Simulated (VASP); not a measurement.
Here is a VASP 6.6.1 calculation.

Contents of INCAR:

```
SYSTEM = H
ALGO = Normal
EDIFF = 1E-6
ENCUT = 500
GGA = PE
GGA_COMPAT = .False.
ISIF = 2
ISMEAR = -1
LASPH = .True.
LCHARG = .False.
LREAL = .False.
LWAVE = .False.
NBANDS = 8
NELM = 120
PREC = Accurate
SIGMA = 0.05
```

File KPOINTS:

```
k-points
0
Gamma
  14 14 14
  0 0 0
```

The input POSCAR:

```
H
1.0
    0.0000000000      1.5135306736      1.4908845657
    1.5135306736      0.0000000000      1.4908845657
    1.5135306736      1.5135306736      0.0000000000
H
2
Direct
    0.0000000000      0.0000000000      0.0000000000
    0.2500000000      0.2500000000      0.2500000000
```

Potentials or basis: VASP PAW PBE potentials, release 64 (H).

Run with:

```console
$ cat potpaw_PBE.64/H/POTCAR > POTCAR
$ mpirun -np 1 vasp_std > vasp.out
```

What does it give for the band gap on the k mesh?

Zero (band 1 reaches 2.58 eV, above the bottom of band 2 at 1.46 eV).

Estimate the pressure.

-0.6 GPa.

Stress tensor (GPa, compression positive):
```
-0.94  0.00  0.00
 0.00 -0.94  0.00
 0.00  0.00  0.02
```

Time and hardware: the PBE single point behind this (2 atoms in its input) took 6.5 s (wall time) on one MPI rank of Intel Xeon Platinum 8488C (Sapphire Rapids). The host was shared with other jobs, which can slow a run.
